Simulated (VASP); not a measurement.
# Mg3ZrN2 (P4/mmm) in VASP: single point with PBE

Aim: the single point of Mg3ZrN2 with PBE.

Program: VASP 6.6.1. These are calculated values, not measurements. Logs are shortened: lines on timing, memory, paths and dates and some standing lists are left out, and cuts for length are marked.

### Step 1. The cell of the first run

It takes space group P4/mmm (No. 123, tetragonal). Conventional cell: a = 5.476 Å, b = 5.476 Å, c = 5.488 Å, α = 90.00°, β = 90.00°, γ = 90.00°. Within 3.6 Å of Mg (site symmetry mmm) lie 2 Mg at 2.74 Å and 4 N at 3.50 Å. Within 3.6 Å of Mg (site symmetry 4/mmm) lie 4 Mg at 2.74 Å and 2 Zr at 2.74 Å. Zr (site symmetry 4/mmm) has 2 Mg at 2.74 Å within 3.6 Å. N (site symmetry 4mm) has 1 N at 1.12 Å within 1.5 Å.

The cell was generated, and may not be a known phase.

### Step 2. Single point, PBE

File INCAR:

```
PREC = Accurate
ENCUT = 600
EDIFF = 1E-6
ISMEAR = 0
SIGMA = 0.2
LREAL = False
LASPH = True
NELM = 120
ALGO = Normal
ISIF = 2
LWAVE = False
LCHARG = False
GGA = PE
NBANDS = 23
GGA_COMPAT = False
```

File KPOINTS:

```
Automatic mesh
0
Gamma
  4 4 4
```

File POSCAR:

```
Mg3ZrN2
1.0
    5.4758313304      0.0000000000      0.0000000000
    0.0000000000      5.4758313304      0.0000000000
    0.0000000000      0.0000000000      5.4881295900
Mg Zr N
3 1 2
Direct
    0.0000000000      0.5000000000      0.0000000000
    0.5000000000      0.0000000000      0.0000000000
    0.0000000000      0.0000000000      0.0000000000
    0.0000000000      0.0000000000      0.5000000000
    0.5000000000      0.5000000000      0.3983358702
    0.5000000000      0.5000000000      0.6016641298
```

Potentials or basis: VASP PAW PBE potentials, release 64 (Mg, Zr_sv, N).

Run with:

```bash
cat potpaw_PBE.64/Mg/POTCAR potpaw_PBE.64/Zr_sv/POTCAR potpaw_PBE.64/N/POTCAR > POTCAR
mpirun -np 1 vasp_std > vasp.out
```

OUTCAR:

```text
PREC = Accurate
   ENCUT = 600
   EDIFF = 1E-6
   ISMEAR = 0
   LREAL = False
   LASPH = True
   NELM = 120
   ISIF = 2
   GGA = PE

 ion  position               nearest neighbor table
   1  0.000  0.500  0.000-   3 2.74   3 2.74
   2  0.500  0.000  0.000-   3 2.74   3 2.74
   3  0.000  0.000  0.000-   1 2.74   2 2.74   1 2.74   2 2.74   4 2.74   4 2.74
   4  0.000  0.000  0.500-   3 2.74   3 2.74
   5  0.500  0.500  0.398-   6 1.12
   6  0.500  0.500  0.602-   5 1.12

  LATTYP: Found a simple tetragonal cell.
 ALAT       =     5.4758313304
 C/A-ratio  =     1.0022459164

  Lattice vectors:

 A1 = (   5.4758313304,   0.0000000000,   0.0000000000)
 A2 = (   0.0000000000,   5.4758313304,   0.0000000000)
 A3 = (   0.0000000000,   0.0000000000,   5.4881295900)

Analysis of symmetry for initial positions (statically):
=====================================================================
 Subroutine PRICEL returns:
 Original cell was already a primitive cell.

 Routine SETGRP: Setting up the symmetry group for a
 simple tetragonal supercell.

 Subroutine GETGRP returns: Found 16 space group operations
 (whereof 16 operations were pure point group operations)
 out of a pool of 16 trial point group operations.

The static configuration has the point symmetry D_4h.

Analysis of symmetry for dynamics (positions and initial velocities):
=====================================================================
 Subroutine PRICEL returns:
 Original cell was already a primitive cell.

 Routine SETGRP: Setting up the symmetry group for a
 simple tetragonal supercell.

 Subroutine GETGRP returns: Found 16 space group operations
 (whereof 16 operations were pure point group operations)
 out of a pool of 16 trial point group operations.

The dynamic configuration has the point symmetry D_4h.

 Subroutine INISYM returns: Found 16 space group operations
 (whereof 16 operations are pure point group operations),
 and found     1 'primitive' translations

----------------------------------------------------------------------------------------

                                     Primitive cell

  volume of cell :     164.5601

  direct lattice vectors                    reciprocal lattice vectors
     5.475831330  0.000000000  0.000000000     0.182620672  0.000000000  0.000000000
     0.000000000  5.475831330  0.000000000     0.000000000  0.182620672  0.000000000
     0.000000000  0.000000000  5.488129590     0.000000000  0.000000000  0.182211441

  length of vectors
     5.475831330  5.475831330  5.488129590     0.182620672  0.182620672  0.182211441

  position of ions in fractional coordinates (direct lattice)
     0.000000000  0.500000000  0.000000000
     0.500000000  0.000000000  0.000000000
     0.000000000  0.000000000  0.000000000
     0.000000000  0.000000000  0.500000000
     0.500000000  0.500000000  0.398335870
     0.500000000  0.500000000  0.601664130

  ion indices of the primitive-cell ions
   primitive index   ion index
                 1           1
                 2           2
                 3           3
                 4           4
                 5           5
                 6           6

----------------------------------------------------------------------------------------

 KPOINTS: Automatic mesh

Automatic generation of k-mesh.
 Grid dimensions read from file:
 generate k-points for:    4    4    4

 Generating k-lattice:

  Cartesian coordinates                     Fractional coordinates (reciprocal lattice)
     0.045655168  0.000000000  0.000000000     0.250000000  0.000000000  0.000000000
     0.000000000  0.045655168  0.000000000     0.000000000  0.250000000  0.000000000
     0.000000000  0.000000000  0.045552860     0.000000000  0.000000000  0.250000000

  Length of vectors
     0.045655168  0.045655168  0.045552860

  Shift w.r.t. Gamma in fractional coordinates (k-lattice)
     0.000000000  0.000000000  0.000000000

 Subroutine IBZKPT returns following result:
 ===========================================

 Found     18 irreducible k-points:

 Following reciprocal coordinates:
            Coordinates               Weight
  0.000000  0.000000  0.000000      1.000000
  0.250000  0.000000  0.000000      4.000000
  0.500000  0.000000  0.000000      2.000000
  0.250000  0.250000  0.000000      4.000000
  0.500000  0.250000  0.000000      4.000000
  0.500000  0.500000  0.000000      1.000000
[... 10 lines left out ...]
  0.500000  0.250000  0.500000      4.000000
  0.500000  0.500000  0.500000      1.000000
   k-points           NKPTS =     18   k-points in BZ     NKDIM =     18   number of bands    NBANDS=     23
   number of dos      NEDOS =    301   number of ions     NIONS =      6
   total plane-waves  NPLWV = 110592
   dimension x,y,z NGX =    48 NGY =   48 NGZ =   48
   dimension x,y,z NGXF=    96 NGYF=   96 NGZF=   96
   ions per type =               3   1   2
   NGX,Y,Z   is equivalent  to a cutoff of  14.57, 14.57, 14.54 a.u.
   NGXF,Y,Z  is equivalent  to a cutoff of  29.15, 29.15, 29.08 a.u.
 SYSTEM =  unknown system
   PREC   = accura    normal or accurate (medium, high low for compatibility)
   ISTART =      0    job   : 0-new  1-cont  2-samecut
   ICHARG =      2    charge: 1-file 2-atom 10-const
   ISPIN  =      1    spin polarized calculation?
   LNONCOLLINEAR =      F non collinear calculations
   LSORBIT =      F    spin-orbit coupling
   LASPH  =      T    aspherical Exc in radial PAW
   ENCUT  =  600.0 eV  44.10 Ry    6.64 a.u.  10.94 10.94 10.96*2*pi/ulx,y,z
   NELM   =    120;   NELMIN=  2; NELMDL= -5     # of ELM steps
   EDIFF  = 0.1E-05   stopping-criterion for ELM
   LREAL  =      F    real-space projection
   EDIFFG = 0.1E-04   stopping-criterion for IOM
   NSW    =      0    number of steps for IOM
   IBRION =     -1    ionic relax: 0-MD 1-quasi-New 2-CG
   NFREE  =      0    steps in history (QN), initial steepest desc. (CG)
   ISIF   =      2    stress and relaxation
   ISYM   =      2    0-nonsym 1-usesym 2-fastsym
   POTIM  = 0.5000    time-step for ionic-motion
   TEBEG  =    0.0;   TEEND  =   0.0 temperature during run
   PSTRESS=    0.0 pullay stress
   NELECT =      28.0000    total number of electrons
   NUPDOWN=      -1.0000    fix difference up-down
   EMIN   =  10.00;   EMAX   =-10.00  energy-range for DOS
   EFERMI =   0.00;   METHOD = LEGACY
   ISMEAR =     0;   SIGMA  =   0.20  broadening in eV -4-tet -1-fermi 0-gaus
   EFERMI_NEDOS =   21; number of points for ismear=-14 and -15
   IALGO  =     38    algorithm
   IMIX   =      4    mixing-type and parameters
     AMIX     =   0.40;   BMIX     =  1.00
     AMIX_MAG =   1.60;   BMIX_MAG =  1.00
  volume/ion in A,a.u.               =      27.43       185.08
  Fermi-wavevector in a.u.,A,eV,Ry     =   0.907164  1.714292 11.196878  0.822947
  Thomas-Fermi vector in A             =   2.030939
   LORBIT       =      0    0 simple, 1 ext, 2 COOP (PROOUT), +10 PAW based schemes
   GGA     = PE    functional components
   LHFCALC =     F    Hartree Fock is set to
   AEXX    =    0.0000 exact exchange contribution
   IVDW    =     0    specifies the selected vdW correction
   LEPSILON=     F    determine dielectric tensor
   LRPA    =     F    only Hartree local field effects (RPA)
 non-spin polarized calculation
 Gauss-broadening in eV      SIGMA  =   0.20
  energy-cutoff  :      600.00
  volume of cell :      164.56
 maximum number of plane-waves:      5520
 NGX is ok and might be reduce to    48

 number of electron      28.0000000 magnetization

 Free energy of the ion-electron system (eV)
  ---------------------------------------------------
  ext. energy  EPLUGINS =         0.00000000
  ---------------------------------------------------
  free energy    TOTEN  =       -24.05612963 eV

  energy without entropy =      -23.91317277  energy(sigma->0) =      -23.98465120

 E-fermi :   2.0326     XC(G=0):  -7.7790

 val. band max:        2.0238350075   @ k =   0.5000   0.5000   0.2500
 cond. band min:       2.0450821064   @ k =   0.5000   0.0000   0.5000
 fundamental gap:      0.0212470989
 Fermi energy:         2.0326034245

 k-point     1 :       0.0000    0.0000    0.0000
  band No.  band energies     occupation
      1     -47.9130      2.00000
      2     -26.0166      2.00000
      3     -26.0166      2.00000
      4     -25.6971      2.00000
      5     -22.2257      2.00000
      6      -7.8340      2.00000
[... 15 lines left out ...]
     22       3.9116      0.00000
     23       6.3252      0.00000

 k-point     2 :       0.2500    0.0000    0.0000
  band No.  band energies     occupation
      1     -47.9130      2.00000
      2     -26.0170      2.00000
      3     -26.0166      2.00000
      4     -25.6971      2.00000
      5     -22.2255      2.00000
      6      -7.8315      2.00000
[... 15 lines left out ...]
     22       4.7912      0.00000
     23       5.5771      0.00000

 k-point     3 :       0.5000    0.0000    0.0000
  band No.  band energies     occupation
      1     -47.9130      2.00000
      2     -26.0174      2.00000
      3     -26.0165      2.00000
      4     -25.6970      2.00000
      5     -22.2252      2.00000
      6      -7.8290      2.00000
[... 15 lines left out ...]
     22       4.7397      0.00000
     23       4.9355      0.00000

 k-point     4 :       0.2500    0.2500    0.0000
  band No.  band energies     occupation
      1     -47.9130      2.00000
      2     -26.0170      2.00000
      3     -26.0169      2.00000
      4     -25.6970      2.00000
      5     -22.2253      2.00000
      6      -7.8287      2.00000
[... 15 lines left out ...]
     22       4.5574      0.00000
     23       5.3699      0.00000

 k-point     5 :       0.5000    0.2500    0.0000
  band No.  band energies     occupation
      1     -47.9130      2.00000
      2     -26.0173      2.00000
      3     -26.0169      2.00000
      4     -25.6970      2.00000
      5     -22.2251      2.00000
      6      -7.8259      2.00000
[... 15 lines left out ...]
     22       4.9172      0.00000
     23       5.4918      0.00000

 k-point     6 :       0.5000    0.5000    0.0000
  band No.  band energies     occupation
      1     -47.9130      2.00000
      2     -26.0173      2.00000
      3     -26.0173      2.00000
      4     -25.6970      2.00000
      5     -22.2251      2.00000
      6      -7.8229      2.00000
[... 15 lines left out ...]
     22       5.5950      0.00000
     23       5.8242      0.00000

 k-point     7 :       0.0000    0.0000    0.2500
  band No.  band energies     occupation
      1     -47.9129      2.00000
      2     -26.0166      2.00000
      3     -26.0166      2.00000
      4     -25.6993      2.00000
      5     -22.2255      2.00000
      6      -7.8834      2.00000
[... 197 lines left out ...]
     22       4.9564      0.00000
     23       5.2091      0.00000

 k-point    15 :       0.5000    0.0000    0.5000
  band No.  band energies     occupation
      1     -47.9129      2.00000
      2     -26.0174      2.00000
      3     -26.0165      2.00000
      4     -25.7014      2.00000
      5     -22.2247      2.00000
      6      -7.9151      2.00000
[... 15 lines left out ...]
     22       5.0439      0.00000
     23       5.2312      0.00000

 k-point    16 :       0.2500    0.2500    0.5000
  band No.  band energies     occupation
      1     -47.9129      2.00000
      2     -26.0170      2.00000
      3     -26.0169      2.00000
      4     -25.7014      2.00000
      5     -22.2249      2.00000
      6      -7.9154      2.00000
[... 15 lines left out ...]
     22       4.0475      0.00000
     23       5.1874      0.00000

 k-point    17 :       0.5000    0.2500    0.5000
  band No.  band energies     occupation
      1     -47.9129      2.00000
      2     -26.0173      2.00000
      3     -26.0169      2.00000
      4     -25.7014      2.00000
      5     -22.2247      2.00000
      6      -7.9081      2.00000
[... 15 lines left out ...]
     22       4.2707      0.00000
     23       4.6104      0.00000

 k-point    18 :       0.5000    0.5000    0.5000
  band No.  band energies     occupation
      1     -47.9128      2.00000
      2     -26.0173      2.00000
      3     -26.0173      2.00000
      4     -25.7014      2.00000
      5     -22.2247      2.00000
      6      -7.9010      2.00000
[... 15 lines left out ...]
     22       4.1532      0.00000
     23       4.1532      0.00000

------------------------ aborting loop because EDIFF is reached ----------------------------------------

  FORCE on cell =-STRESS in cart. coord.  units (eV):
  Direction    XX          YY          ZZ          XY          YZ          ZX
  --------------------------------------------------------------------------------------
  -------------------------------------------------------------------------------------
  Total        0.1629977      0.1629977      1.6568972      0.0000000      0.0000000     -0.0000000
  in kB        1.5869660      1.5869660     16.1317572      0.0000000      0.0000000     -0.0000000
  external PRESSURE =       6.4352297 kB  Pullay stress =       0.0000000 kB

 VOLUME and BASIS-vectors are now :
 -----------------------------------------------------------------------------
  energy-cutoff  :      600.00
  volume of cell :      164.56
      direct lattice vectors                 reciprocal lattice vectors
     5.475831330  0.000000000  0.000000000     0.182620672  0.000000000  0.000000000
     0.000000000  5.475831330  0.000000000     0.000000000  0.182620672  0.000000000
     0.000000000  0.000000000  5.488129590     0.000000000  0.000000000  0.182211441

 POSITION                                       TOTAL-FORCE (eV/Angst)
 -----------------------------------------------------------------------------------
      0.00000      2.73792      0.00000         0.000000      0.000000      0.000000
      2.73792      0.00000      0.00000         0.000000      0.000000      0.000000
      0.00000      0.00000      0.00000         0.000000      0.000000      0.000000
      0.00000      0.00000      2.74406         0.000000      0.000000      0.000000
      2.73792      2.73792      2.18612         0.000000     -0.000000     -1.444860
      2.73792      2.73792      3.30201        -0.000000      0.000000      1.444860
 -----------------------------------------------------------------------------------
    total drift:                                0.000000      0.000000     -0.000000

  FREE ENERGIE OF THE ION-ELECTRON SYSTEM (eV)
  ---------------------------------------------------
  free  energy   TOTEN  =       -24.0561296276 eV

  energy  without entropy=      -23.9131727681  energy(sigma->0) =      -23.98465120
```

It took 3.3 min on 1 thread of Intel Xeon (Emerald Rapids), shared host; peak memory 0.37 GiB.

What came out:

- Free energy: -24.0561 eV
- Pressure: 0.6 GPa
- Largest force: 1.445 eV/Å
- Band gap on the k mesh: zero (bands 14 and 15 overlap by 0.70 eV)

Forces on the atoms (eV/Å):
```
Mg   0.000  0.000  0.000
Mg   0.000  0.000  0.000
Mg   0.000  0.000  0.000
Zr   0.000  0.000  0.000
N    0.000  0.000 -1.445
N    0.000  0.000  1.445
```

Stress tensor (GPa, compression positive):
```
0.16 0.00 0.00
0.00 0.16 0.00
0.00 0.00 1.61
```

Levels at points of the mesh, in eV from the Fermi level:
| k point | band 12 | band 13 | band 14 | band 15 | band 16 | band 17 |
| --- | --- | --- | --- | --- | --- | --- |
| (0.00, 0.00, 0.00) | -0.38 | -0.19 | -0.19 | 0.05 | 0.05 | 0.43 |
| (0.50, 0.00, 0.00) | -0.48 | -0.24 | 0.13 | 0.19 | 0.21 | 0.55 |
| (0.50, 0.50, 0.00) | -2.33 | -0.50 | -0.50 | 0.17 | 0.64 | 0.67 |
| (0.00, 0.00, 0.50) | -1.24 | -1.24 | -0.31 | 0.02 | 0.43 | 0.73 |
| (0.50, 0.00, 0.50) | -1.73 | -0.90 | 0.01 | 0.38 | 0.69 | 0.75 |
| (0.50, 0.50, 0.50) | -2.74 | -1.34 | 0.54 | 0.63 | 0.63 | 0.72 |

Caveat: the standard files for N, O and F lose accuracy on very short bonds; forces of over 1 eV/Å act on the atoms, so gaps and moduli don't describe the material at rest.

The gap in the log of VASP goes by the Fermi energy; the results here count the filled bands.